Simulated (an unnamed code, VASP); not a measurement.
## Two plane-wave programs on CdS

The input INCAR:

```
ALGO = Normal ; EDIFF = 1E-6
ENCUT = 500 ; GGA = PE
GGA_COMPAT = F ; ISIF = 2
ISMEAR = 0 ; IVDW = 12
LASPH = T ; LCHARG = F
LREAL = F ; LWAVE = F
NBANDS = 16 ; NELM = 120
PREC = Accurate ; SIGMA = 0.1
```

Contents of KPOINTS:

```
k-points
0
Gamma
  6 6 6
```

The input POSCAR:

```
CdS
1.0
    0.0000000000      2.9200000000      2.9200000000
    2.9200000000      0.0000000000      2.9200000000
    2.9200000000      2.9200000000      0.0000000000
Cd S
1 1
Direct
    0.0000000000      0.0000000000      0.0000000000
    0.2500000000      0.2500000000      0.2500000000
```

Input for the unnamed code:

```yaml
crystal:
  lattice:
    - [0.0, 2.92, 2.92]
    - [2.92, 0.0, 2.92]
    - [2.92, 2.92, 0.0]
  atoms:
    - { symbol: Cd, position: [0.0, 0.0, 0.0] }
    - { symbol: S, position: [0.25, 0.25, 0.25] }
basis:
  ecutwfc: 420
kpoints:
  mp_grid: { grid: [6, 6, 6] }
hamiltonian:
  xc: pbe
  dispersion: d3bj
  pseudopotentials: { kind: paw, paw: { folder: soft_1 } }
scf:
  occupations: { method: gaussian, width: 0.1 }
output:
  forces: true
  stress: true
  eigenvalues: true
```

Alike in both runs: task single point; functional PBE; dispersion D3(BJ); k mesh 6 × 6 × 6; occupations gaussian, width 0.1 eV; no spin polarisation.

```csv
,VASP,unnamed code
version,VASP 6.6.1,unnamed code
potentials or method,"VASP PAW PBE potentials, release 64 (Cd, S)","scalar-relativistic, plane waves, PAW"
plane-wave cutoff (eV),500,420
valence electrons in the cell,18,26
```

|  | VASP | unnamed code | unnamed code less VASP |
| --- | --- | --- | --- |
| gap on the k mesh at the Fermi level (eV) | 1.14 | 1.14 | -0.005 |
| least direct gap on the mesh (eV) | 1.14 | 1.14 | -0.005 |
| pressure (GPa) | 0.7 | 0.4 | -0.33 |

VASP's potentials hold 18 valence electrons a cell and the unnamed code's 26, so a difference there can come from the potentials and not from the codes.

Cost of the runs:

|  | unnamed code | VASP |
| --- | --- | --- |
| wall time | 0.31 s | not given |
| run on | 4 threads | 1 core |
| processor | Intel Xeon 6975P-C (Granite Rapids) | Intel Xeon Platinum 8259CL (Skylake/Cascade Lake) |
| launch command | `dft run input.yaml --threads 4 --pin off --max-ram 10240MiB --backend cpu --events-out ev --progress --plain --runs-dir out` | `mpirun -np 1 vasp_std > vasp.out` |

Each run was timed once on a host shared with other jobs, which can slow it. A run may also have computed things that aren't shown. The unnamed code was a development build.
